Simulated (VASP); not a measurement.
Set up this calculation in VASP 6.6.1, as the native input.

* Task: single point
* Functional: PBE
* Potentials or basis: VASP PAW PBE potentials, release 64 (Zr_sv, O)
* Cutoff: 600 eV
* k mesh: 6 × 6 × 6
* Occupations: gaussian, width 0.02 eV
* Spin: no spin polarisation
* Dipole correction: no
* Further INCAR settings: ALGO = Normal; EDIFF = 1e-06; NBANDS = 60

The structure of ZrO2 lies in POSCAR:

```
ZrO2
1.0
    5.1243459943      0.0000000000     -0.0029535451
    0.0000000000      5.2320907842      0.0000000000
   -0.8468272820      0.0000000000      5.2184432932
Zr O
4 8
Direct
    0.2770474552      0.0421305990      0.2097512835
    0.7229525448      0.5421305990      0.2902487165
    0.7229525448      0.9578694010      0.7902487165
    0.2770474552      0.4578694010      0.7097512835
    0.4469940868      0.7586060963      0.4807750986
    0.5530059132      0.2586060963      0.0192249014
    0.5530059132      0.2413939037      0.5192249014
    0.4469940868      0.7413939037      0.9807750986
    0.0740891765      0.3438205800      0.3346457037
    0.9259108235      0.8438205800      0.1653542963
    0.9259108235      0.6561794200      0.6653542963
    0.0740891765      0.1561794200      0.8346457037
```

These files were run (other wordings do the same):

INCAR

```
SYSTEM = ZrO2
PREC = Accurate
ENCUT = 600
EDIFF = 1E-6
ISMEAR = 0
SIGMA = 0.02
LREAL = .False.
LASPH = .True.
NELM = 120
ALGO = Normal
ISIF = 2
LWAVE = .False.
LCHARG = .True.
GGA = PE
LELF = .True.
LVHAR = .True.
NBANDS = 60
GGA_COMPAT = .False.
```

KPOINTS

```
regular mesh
0
Gamma
  6 6 6
  0 0 0
```

Potentials or basis: VASP PAW PBE potentials, release 64 (Zr_sv, O).

Launch:

```bash
$ cat potpaw_PBE.64/Zr_sv/POTCAR potpaw_PBE.64/O/POTCAR > POTCAR
$ mpirun -np 1 vasp_std > vasp.out
```

Results of the run:

```yaml
Pressure: 5.3 GPa
Largest_force: 0.019 eV/Å
Band_gap_on_the_k_mesh: 3.66 eV (least direct gap 3.73 eV)
```

Caveat: the cell stands under pressure.

Run time: 27 min on 1 thread of Intel Xeon 8259CL (shared host), peak memory 0.66 GiB.
